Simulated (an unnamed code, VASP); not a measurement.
GaAs in VASP and in the unnamed code

Contents of INCAR:

```
  PREC = Accurate
  ENCUT = 520
  EDIFF = 1E-6
  ISMEAR = -1
  SIGMA = 0.02
  LREAL = False
  LASPH = True
  NELM = 60
  ALGO = Normal
  ISIF = 2
  LWAVE = False
  LCHARG = False
  GGA = PE
  NBANDS = 16
```

The input KPOINTS:

```
regular mesh
0
Gamma
  8 8 8
```

POSCAR

```
GaAs
1.0
   -0.0530361955      2.8367106019      2.8367106019
    2.8367106019     -0.0530361955      2.8367106019
    2.8367106019      2.8367106019     -0.0530361955
Ga As
1 1
Direct
   -0.0011604771     -0.0011604771     -0.0011604771
    0.2511604771      0.2511604771      0.2511604771
```

Input for the unnamed code:

```yaml
crystal:
  lattice:
    - [-0.0530361955, 2.8367106019, 2.8367106019]
    - [2.8367106019, -0.0530361955, 2.8367106019]
    - [2.8367106019, 2.8367106019, -0.0530361955]
  atoms:
    - { symbol: Ga, position: [-0.0011604771, -0.0011604771, -0.0011604771] }
    - { symbol: As, position: [0.2511604771, 0.2511604771, 0.2511604771] }
kpoints:
  mp_grid: { grid: [8, 8, 8] }
  band_path:
    path:
      - [0.0, 0.0, 0.0]
      - [-0.5, -0.5, 0.0]
      - [-0.375, -0.375, 0.25]
      - [-0.375, 0.0, 0.375]
      - [0.0, 0.0, 0.5]
      - [-0.5, -0.25, 0.25]
      - [-0.011719, 0.0, 0.011719]
    npoints: 1
hamiltonian:
  xc: pbe
scf:
  occupations: { method: fermi_dirac, width: 0.02 }
  n_extra_bands: 4
output:
  forces: true
  stress: true
  eigenvalues: true
```

Change from the starting cell: epitaxial_111 strain +2.0%.

Alike in both runs: task single point; functional PBE; k mesh 8 × 8 × 8; occupations fermi-dirac, width 0.02 eV; no spin polarisation.

```csv
,VASP,unnamed code
version,VASP 6.6.1,unnamed code
potentials or method,"VASP PAW PBE potentials, release 64 (Ga_d, As)","plane waves, PAW"
plane-wave cutoff (eV),520,420
valence electrons in the cell,18,28
```

|  | VASP | unnamed code | unnamed code less VASP |
| --- | --- | --- | --- |
| pressure (GPa) | 0.8 | 0.6 | -0.16 |
| traceless stress, the component that is largest in VASP (GPa) | 0.97 | 0.97 | 0.000 |
| rms of the force components (eV/Å) | 0.015 | 0.014 | -0.0009 |

Atom by atom the forces differ by 0.001 eV/Å (rms over components). VASP's potentials hold 18 valence electrons a cell and the unnamed code's 28, so a difference there can come from the potentials and not from the codes.

Time and hardware:

- unnamed code: 2.2 s of wall time on 2 threads of an AMD EPYC 7R13 (Zen 3), started by `dft run input.yaml --threads 2 --pin off --max-ram 29491MiB --backend cpu --events-out ev --progress --plain --runs-dir out`.

Each run was timed once on a shared host, so it is rough. A time includes anything else that the run computed. The unnamed code was a development build.
